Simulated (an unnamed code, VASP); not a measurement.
**Al in VASP and in the unnamed code**

```
Al
1.0
     0.00000    1.99089    1.99089
     1.99089    0.00000    1.99089
     1.99089    1.99089    0.00000
Al
1
Direct
  0.00000 0.00000 0.00000
```

Alike in both runs: functional PBE; dispersion D3(BJ); k mesh 18 × 18 × 18; occupations gaussian, width 0.1 eV; no spin polarisation.

The unnamed code relaxed the structure, and its values are those at the end. VASP's run is a single point on that final structure, the one shown.

```csv
,VASP,unnamed code
version,VASP 6.6.1,unnamed code
potentials or method,"VASP PAW PBE potentials, release 64 (Al)","scalar-relativistic, plane waves, PAW"
plane-wave cutoff (eV),500,420
valence electrons in the cell,3,3
```

|  | VASP | unnamed code | unnamed code less VASP |
| --- | --- | --- | --- |
| gap on the k mesh at the Fermi level (eV) | none | none | - |
| pressure (GPa) | 0.0 | 0.0 | +0.01 |

A gap of «none» marks a metal or a gap that the smearing closes.

Time and hardware:

|  | VASP | unnamed code |
| --- | --- | --- |
| wall time | not given | 2 s |
| run on | 1 core | 6 threads |
| processor | Intel Xeon (Emerald Rapids) | Intel Xeon Platinum 8259CL (Skylake/Cascade Lake) |
| launch command | `mpirun -np 1 vasp_std > vasp.out` | `dft run input.yaml --threads 6 --pin off --max-ram 17408MiB --backend cpu --events-out ev --progress --plain --runs-dir out` |

Each time is that of a single run on a shared host, so it is rough. The unnamed code's time covers its whole relaxation, of 6 steps. The unnamed code was a development build.
